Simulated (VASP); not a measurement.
Hf3MoSeS (an interface model): single point with PBEsol+D3(BJ)

Hf3MoSeS (an interface model):

```
Hf S Mo Se
1.0
     3.17561    0.00000    0.00000
    -1.58781    2.75016    0.00000
     0.00000    0.00000   25.03026
Hf S Mo Se
3 1 1 1
Direct
  0.66667 0.33333 0.27966
  0.33333 0.66667 0.37217
  0.66667 0.33333 0.47357
  0.33333 0.66667 0.54220
  0.66667 0.33333 0.60796
  0.33333 0.66667 0.67535
```

```yaml
Program: VASP 6.6.1
Task: single point
Functional: PBEsol
Dispersion: D3(BJ)
Potentials_or_basis: VASP PAW PBE potentials, release 64 (Hf_pv, S, Mo_sv, Se)
Cutoff: 400 eV
k_mesh: 8 × 8 × 1
Occupations: methfessel-paxton, width 0.1 eV
Spin: no spin polarisation
```

```yaml
Largest_force: 0.069 eV/Å
Band_gap_on_the_k_mesh: zero (bands 28 and 29 overlap by 0.61 eV)
Dispersion_energy_per_atom: -0.414 eV
```

Forces in eV/Å, atoms in the order of the input:
```
Hf   0.000  0.000  0.044
Hf   0.000  0.000 -0.035
Hf   0.000  0.000  0.009
S    0.000  0.000 -0.069
Mo   0.000  0.000  0.004
Se   0.000  0.000  0.047
```

Levels at points of the mesh, in eV from the Fermi level:
| k point | band 24 | band 25 | band 26 | band 27 | band 28 | band 29 | band 30 | band 31 | band 32 | band 33 |
| --- | --- | --- | --- | --- | --- | --- | --- | --- | --- | --- |
| (0.00, 0.00, 0.00) | -2.57 | -1.23 | -0.36 | -0.36 | -0.04 | 0.65 | 1.01 | 1.01 | 1.42 | 1.42 |
| (0.50, 0.00, 0.00) | -2.52 | -1.98 | -1.54 | -0.95 | 0.33 | 0.94 | 1.16 | 1.32 | 1.34 | 1.67 |

Wall time 6.7 min on 1 thread of Intel Xeon 8481C (shared host), peak memory 0.35 GiB.

Caveat: the PAW data sets were made with another functional, which shifts forces and pressure a little; spin-orbit coupling is left out, which moves the levels of the heavy elements.
